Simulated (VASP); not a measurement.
Input of a VASP 6.6.1 run:

INCAR

```
PREC = Accurate ; ENCUT = 520
EDIFF = 1E-7 ; ISMEAR = 0
SIGMA = 0.1 ; LREAL = False
LASPH = True ; NELM = 100
ALGO = Normal ; ISIF = 2
LWAVE = False ; LCHARG = False
GGA = PE ; NBANDS = 29
```

The input KPOINTS:

```
Automatic mesh
0
Gamma
  4 4 2
```

The input POSCAR:

```
Al3Pd
1.0
    2.6375683515     -3.1783620907      0.0000000000
    2.6375683515      3.1783620907      0.0000000000
    0.0000000000      0.0000000000      7.9745001943
Al Pd
6 2
Direct
    0.0568450081      0.4265360820      0.7616516721
    0.9431549919      0.5734639180      0.2616516721
    0.5734639180      0.9431549919      0.7616516721
    0.4265360820      0.0568450081      0.2616516721
    0.5322852873      0.4677147127      0.0015579878
    0.4677147127      0.5322852873      0.5015579878
    0.1056743976      0.8943256024      0.9752982558
    0.8943256024      0.1056743976      0.4752982558
```

Potentials or basis: VASP PAW PBE potentials, release 64 (Al, Pd).

Command:

```sh
$ cat potpaw_PBE.64/Al/POTCAR potpaw_PBE.64/Pd/POTCAR > POTCAR
$ mpirun -np 1 vasp_std > vasp.out
```

Q: What does it give for the band gap on the k mesh?

A: Zero (bands 19 and 20 overlap by 2.86 eV).

Q: Predict the pressure.

A: -0.1 GPa.

Q: What does it give for the largest force?

A: 0.094 eV/Å.

Forces on the atoms (eV/Å):
```
Al  -0.058  0.047 -0.014
Al   0.058 -0.047 -0.014
Al   0.058  0.047 -0.014
Al  -0.058 -0.047 -0.014
Al   0.000  0.094 -0.003
Al   0.000 -0.094 -0.003
Pd   0.000  0.047  0.031
Pd   0.000 -0.047  0.031
```

Caveat: the k points lie up to 0.39 Å⁻¹ apart, too coarse for converged energies and pressures of a metal.

Run time: the PBE single point behind this (8 atoms in its input) took 31 s on one MPI rank of Intel Xeon 6975P-C (Granite Rapids). The host was shared with other jobs.
